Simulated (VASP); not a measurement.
# La2Nb3 (P-6m2) in VASP: single point with PBE

Aim: the single point of La2Nb3 with PBE.

Everything below comes from runs of VASP 6.6.1. Logs are shortened: lines on timing, memory, paths and dates and some standing lists are left out, and cuts for length are marked.

### Step 1. The cell of the first run

It takes space group P-6m2 (No. 187, hexagonal). Conventional cell: a = 5.253 Å, b = 5.253 Å, c = 5.599 Å, α = 90.00°, β = 90.00°, γ = 120.00°. Within 3.7 Å of La (site symmetry -6m2) lie 8 Nb at 2.80 to 3.44 Å. Within 4.2 Å of La (site symmetry -6m2) lie 9 Nb at 3.03 to 3.25 Å and 6 La at 4.13 Å. Within 3.1 Å of Nb (site symmetry 3m) lie 1 Nb at 2.36 Å. Nb (site symmetry -6m2) has 5 La at 2.80 to 3.03 Å and 6 Nb at 3.25 Å within 3.7 Å.

The cell was generated, and may not be a known phase.

### Step 2. Single point, PBE

Input file INCAR:

```
SYSTEM = La2Nb3
PREC     = Accurate       ! precision mode
ENCUT    = 500            ! plane-wave cutoff, eV
EDIFF    = 1E-6           ! SCF threshold, eV
ISMEAR   = 0              ! smearing method
SIGMA    = 0.2            ! smearing width, eV
LREAL    = .False.        ! projectors in reciprocal space
LASPH    = .True.         ! aspherical terms in the spheres
NELM     = 200            ! most SCF steps
ALGO     = Normal         ! electronic algorithm
ISIF     = 2              ! what is computed and relaxed
LWAVE    = .False.        ! write WAVECAR
LCHARG   = .True.         ! write CHGCAR
GGA      = PE             ! functional
LELF     = .True.         ! ELF
LVHAR    = .True.       
NBANDS   = 38             ! bands
GGA_COMPAT= .False.      
LMAXMIX  = 6              ! l up to which the mixer works
```

Input file KPOINTS:

```
regular mesh
0
Gamma
  4 4 3
  0 0 0
```

Input file POSCAR:

```
La2Nb3
1.0
    5.2528111172      0.0000000000      0.0000000000
   -2.6264055586      4.5490678688      0.0000000000
    0.0000000000      0.0000000000      5.5991177676
La Nb
2 3
Direct
    0.0000000000      0.0000000000      0.0000000000
    0.3333333333      0.6666666667      0.5000000000
    0.6666666667      0.3333333333      0.2889374621
    0.6666666667      0.3333333333      0.7110625379
    0.0000000000      0.0000000000      0.5000000000
```

Potentials or basis: VASP PAW PBE potentials, release 64 (La, Nb_sv).

Command:

```sh
cat potpaw_PBE.64/La/POTCAR potpaw_PBE.64/Nb_sv/POTCAR > POTCAR
mpirun -np 1 vasp_std > vasp.out
```

OUTCAR:

```text
SYSTEM = La2Nb3
   PREC = Accurate
   ENCUT = 500
   EDIFF = 1E-6
   ISMEAR = 0
   LREAL = .False.
   LASPH = .True.
   NELM = 200
   ISIF = 2
   GGA = PE

 ion  position               nearest neighbor table
   1  0.000  0.000  0.000-   5 2.80   5 2.80
   2  0.333  0.667  0.500-   5 3.03   5 3.03   5 3.03   3 3.25   4 3.25   3 3.25   4 3.25   3 3.25
                             4 3.25
   3  0.667  0.333  0.289-   4 2.36   2 3.25   2 3.25   2 3.25
   4  0.667  0.333  0.711-   3 2.36   2 3.25   2 3.25   2 3.25
   5  0.000  0.000  0.500-   1 2.80   1 2.80   2 3.03   2 3.03   2 3.03

  LATTYP: Found a hexagonal cell.
 ALAT       =     5.2528111172
 C/A-ratio  =     1.0659278704

  Lattice vectors:

 A1 = (   5.2528111172,   0.0000000000,   0.0000000000)
 A2 = (  -2.6264055586,   4.5490678688,   0.0000000000)
 A3 = (   0.0000000000,   0.0000000000,   5.5991177676)

Analysis of symmetry for initial positions (statically):
=====================================================================
 Subroutine PRICEL returns:
 Original cell was already a primitive cell.

 Routine SETGRP: Setting up the symmetry group for a
 hexagonal supercell.

 Subroutine GETGRP returns: Found 12 space group operations
 (whereof 12 operations were pure point group operations)
 out of a pool of 24 trial point group operations.

The static configuration has the point symmetry D_3h.

Analysis of symmetry for dynamics (positions and initial velocities):
=====================================================================
 Subroutine PRICEL returns:
 Original cell was already a primitive cell.

 Routine SETGRP: Setting up the symmetry group for a
 hexagonal supercell.

 Subroutine GETGRP returns: Found 12 space group operations
 (whereof 12 operations were pure point group operations)
 out of a pool of 24 trial point group operations.

The dynamic configuration has the point symmetry D_3h.

 Subroutine INISYM returns: Found 12 space group operations
 (whereof 12 operations are pure point group operations),
 and found     1 'primitive' translations

----------------------------------------------------------------------------------------

                                     Primitive cell

[... 69 lines left out ...]
 SYSTEM =  La2Nb3
   PREC   = accura    normal or accurate (medium, high low for compatibility)
   ISTART =      0    job   : 0-new  1-cont  2-samecut
   ICHARG =      2    charge: 1-file 2-atom 10-const
   ISPIN  =      1    spin polarized calculation?
   LNONCOLLINEAR =      F non collinear calculations
   LSORBIT =      F    spin-orbit coupling
   LASPH  =      T    aspherical Exc in radial PAW
   ENCUT  =  500.0 eV  36.75 Ry    6.06 a.u.   9.58  9.58 10.21*2*pi/ulx,y,z
   NELM   =    200;   NELMIN=  2; NELMDL= -5     # of ELM steps
   EDIFF  = 0.1E-05   stopping-criterion for ELM
   LREAL  =      F    real-space projection
[... 7 lines left out ...]
   TEBEG  =    0.0;   TEEND  =   0.0 temperature during run
   PSTRESS=    0.0 pullay stress
   NELECT =      61.0000    total number of electrons
   NUPDOWN=      -1.0000    fix difference up-down
   EMIN   =  10.00;   EMAX   =-10.00  energy-range for DOS
   EFERMI =   0.00;   METHOD = LEGACY
   ISMEAR =     0;   SIGMA  =   0.20  broadening in eV -4-tet -1-fermi 0-gaus
   EFERMI_NEDOS =   21; number of points for ismear=-14 and -15
   IALGO  =     38    algorithm
   IMIX   =      4    mixing-type and parameters
     AMIX     =   0.40;   BMIX     =  1.00
     AMIX_MAG =   1.60;   BMIX_MAG =  1.00
  volume/ion in A,a.u.               =      26.76       180.58
  Fermi-wavevector in a.u.,A,eV,Ry     =   1.260009  2.381071 21.600904  1.587622
  Thomas-Fermi vector in A             =   2.393540
   LORBIT       =      0    0 simple, 1 ext, 2 COOP (PROOUT), +10 PAW based schemes
   GGA     = PE    functional components
   LHFCALC =     F    Hartree Fock is set to
   AEXX    =    0.0000 exact exchange contribution
   IVDW    =     0    specifies the selected vdW correction
   LEPSILON=     F    determine dielectric tensor
   LRPA    =     F    only Hartree local field effects (RPA)
 non-spin polarized calculation
 Gauss-broadening in eV      SIGMA  =   0.20
  energy-cutoff  :      500.00
  volume of cell :      133.79
 maximum number of plane-waves:      3422
 NGX is ok and might be reduce to    40

 number of electron      60.9999998 magnetization

 Free energy of the ion-electron system (eV)
  ---------------------------------------------------
  ext. energy  EPLUGINS =         0.00000000
  ---------------------------------------------------
  free energy    TOTEN  =       -37.43883325 eV

  energy without entropy =      -37.32452060  energy(sigma->0) =      -37.38167693

 E-fermi :   8.6714     XC(G=0): -10.5301

 val. band max:        8.6337596186   @ k =   0.0000   0.0000   0.0000
 cond. band min:       8.7367768695   @ k =   0.5000   0.0000   0.3333
 fundamental gap:      0.1030172510
 Fermi energy:         8.6713504996

 k-point     1 :       0.0000    0.0000    0.0000
  band No.  band energies     occupation
      1     -46.1200      2.00000
      2     -45.9900      2.00000
      3     -45.7393      2.00000
      4     -23.4196      2.00000
      5     -23.3847      2.00000
      6     -23.0414      2.00000
[... 317 lines left out ...]
     37      10.1181      0.00000
     38      10.5038      0.00000

------------------------ aborting loop because EDIFF is reached ----------------------------------------

  FORCE on cell =-STRESS in cart. coord.  units (eV):
  Direction    XX          YY          ZZ          XY          YZ          ZX
  --------------------------------------------------------------------------------------
  -------------------------------------------------------------------------------------
  Total        0.4097239      0.4097239      0.0433364      0.0000000      0.0000000      0.0000000
  in kB        4.9064575      4.9064575      0.5189551      0.0000000      0.0000000      0.0000000
  external PRESSURE =       3.4439567 kB  Pullay stress =       0.0000000 kB

 VOLUME and BASIS-vectors are now :
 -----------------------------------------------------------------------------
  energy-cutoff  :      500.00
  volume of cell :      133.79
      direct lattice vectors                 reciprocal lattice vectors
     5.252811117  0.000000000  0.000000000     0.190374254  0.109912627  0.000000000
    -2.626405559  4.549067869  0.000000000     0.000000000  0.219825254  0.000000000
     0.000000000  0.000000000  5.599117768     0.000000000  0.000000000  0.178599565

 POSITION                                       TOTAL-FORCE (eV/Angst)
 -----------------------------------------------------------------------------------
      0.00000      0.00000      0.00000         0.000000      0.000000      0.000000
     -0.00000      3.03271      2.79956         0.000000     -0.000000      0.000000
      2.62641      1.51636      1.61779        -0.000000      0.000000     -0.015641
      2.62641      1.51636      3.98132        -0.000000      0.000000      0.015641
      0.00000      0.00000      2.79956         0.000000      0.000000      0.000000
 -----------------------------------------------------------------------------------
    total drift:                               -0.000001      0.000000      0.000000

  FREE ENERGIE OF THE ION-ELECTRON SYSTEM (eV)
  ---------------------------------------------------
  free  energy   TOTEN  =       -37.4388332503 eV

  energy  without entropy=      -37.3245206046  energy(sigma->0) =      -37.38167693
```

Run time: 2.3 min. Hardware: 1 thread of Intel Xeon (Emerald Rapids), shared host; peak memory 0.25 GiB.

What came out:

| Property | Result |
| --- | --- |
| Free energy | -37.4388 eV |
| Pressure | 0.3 GPa |
| Largest force | 0.016 eV/Å |
| Band gap on the k mesh | zero (an odd number of electrons rules out a gap without spin polarisation) |

Forces on the atoms (eV/Å):
```
La   0.000  0.000  0.000
La   0.000  0.000  0.000
Nb   0.000  0.000 -0.016
Nb   0.000  0.000  0.016
Nb   0.000  0.000  0.000
```

Caveat: the k points lie up to 0.37 Å⁻¹ apart, too coarse for converged energies and pressures of a metal; spin-orbit coupling is left out, which moves the levels of the heavy elements.

The gap in the log of VASP goes by the Fermi energy; the results here count the filled bands.